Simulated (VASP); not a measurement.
Here is a VASP 6.6.1 calculation.

INCAR

```
  ALGO = Normal
  EDIFF = 1E-6
  ENCUT = 500
  GGA_COMPAT = False
  ISIF = 2
  ISMEAR = 0
  LASPH = True
  LCHARG = True
  LELF = True
  LREAL = False
  LVHAR = True
  LWAVE = False
  NBANDS = 11
  NELM = 120
  PREC = Accurate
  SIGMA = 0.01
```

The input KPOINTS:

```
k-points
0
Gamma
  4 4 4
```

Contents of POSCAR:

```
Si
1.0
    0.0000000000      2.7221188962      2.7221188962
    2.7221188962      0.0000000000      2.7221188962
    2.7221188962      2.7221188962      0.0000000000
Si
2
Direct
    0.0000000000      0.0000000000      0.0000000000
    0.2500000000      0.2500000000      0.2500000000
```

Potentials or basis: VASP PAW LDA potentials, release 64 (Si).

Command:

```sh
$ cat potpaw_LDA.64/Si/POTCAR > POTCAR
$ mpirun -np 1 vasp_std > vasp.out
```

Task: Predict the pressure.

Result: -1.5 GPa.

Task: Estimate the band gap on the k mesh.

Result: 0.59 eV, indirect (least direct gap 2.50 eV).

Caveat: the k points lie up to 0.50 Å⁻¹ apart. A k mesh can miss the band edges.

Run time: the LDA single point behind this (2 atoms in its input) took 3.5 s of wall time on one MPI rank of Intel Xeon Platinum 8375C (Ice Lake). The host was shared with other jobs, which can slow a run.
